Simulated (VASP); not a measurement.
Ti4W, 10 atoms in the cell. The typed cell holds 10 atoms: a = 4.591 Å, b = 5.323 Å, c = 7.949 Å, α = 104.34°, β = 89.98°, γ = 115.56°. 

* Program: VASP 6.6.1
* Task: single point
* Functional: PBE
* Potentials or basis: VASP PAW PBE potentials, release 64 (Ti_sv, W_sv)
* Cutoff: 550 eV
* k mesh: 6 × 6 × 4
* Occupations: gaussian, width 0.2 eV
* Spin: no spin polarisation
* Dipole correction: no
* Second try: not_converged
* Further INCAR settings: ALGO = All; EDIFF = 1e-06; NBANDS = 73

Potentials or basis: VASP PAW PBE potentials, release 64 (Ti_sv, W_sv).

Command:

```bash
$ cat potpaw_PBE.64/Ti_sv/POTCAR potpaw_PBE.64/W_sv/POTCAR > POTCAR
$ mpirun -np 4 vasp_std > vasp.out
```

Hardware: 4 MPI ranks on Intel(R) Xeon(R) Platinum 8488C (Sapphire Rapids) (shared host).

Problem. How long does it take, and how much memory?

Solution. Run time: 9.9 min on 4 MPI ranks on Intel(R) Xeon(R) Platinum 8488C (Sapphire Rapids), with other jobs on the host, peak memory 1.7 GiB a rank. Counts: scf iterations 46, k points 76.
